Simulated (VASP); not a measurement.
In2TeBr4, 7 atoms in the cell. Symmetry: P-6, No. 174, hexagonal system. Conventional cell: a = 6.691 Å, b = 6.691 Å, c = 9.721 Å, α = 90.00°, β = 90.00°, γ = 120.00°. Within 4.3 Å of In (site symmetry 3) lie 1 Te at 3.17 Å and 1 In at 3.38 Å and 6 Br at 4.13 to 4.22 Å. Within 3.5 Å of Te (site symmetry -6) lie 3 Br at 2.64 Å and 2 In at 3.17 Å. Br (site symmetry m) has 1 Te at 2.64 Å and 4 Br at 3.56 to 3.57 Å within 3.6 Å. Br (site symmetry -6) has 6 In at 4.22 Å and 6 Br at 5.28 Å within 5.5 Å. The cell was generated, and may not be a known phase.

```yaml
Program: VASP 6.6.1
Task: single point
Functional: PBE
Potentials_or_basis: VASP PAW PBE potentials, release 64 (In_d, Te, Br)
Cutoff: 500 eV
k_mesh: 3 × 3 × 2
Occupations: gaussian, width 0.15 eV
Spin: no spin polarisation
Dipole_correction: no
Further_INCAR_settings: ALGO = Normal; EDIFF = 1e-06; NBANDS = 39
```

Potentials or basis: VASP PAW PBE potentials, release 64 (In_d, Te, Br).

The run is started by

```console
$ cat potpaw_PBE.64/In_d/POTCAR potpaw_PBE.64/Te/POTCAR potpaw_PBE.64/Br/POTCAR > POTCAR
$ mpirun -np 1 vasp_std > vasp.out
```

Hardware: 1 thread of Intel Xeon 8481C, with other jobs on the host.

Estimate the wall time of this run.

It took 100 s on 1 thread of Intel Xeon 8481C (shared host), peak memory 0.43 GiB. Counts: scf iterations 16, k points 6.
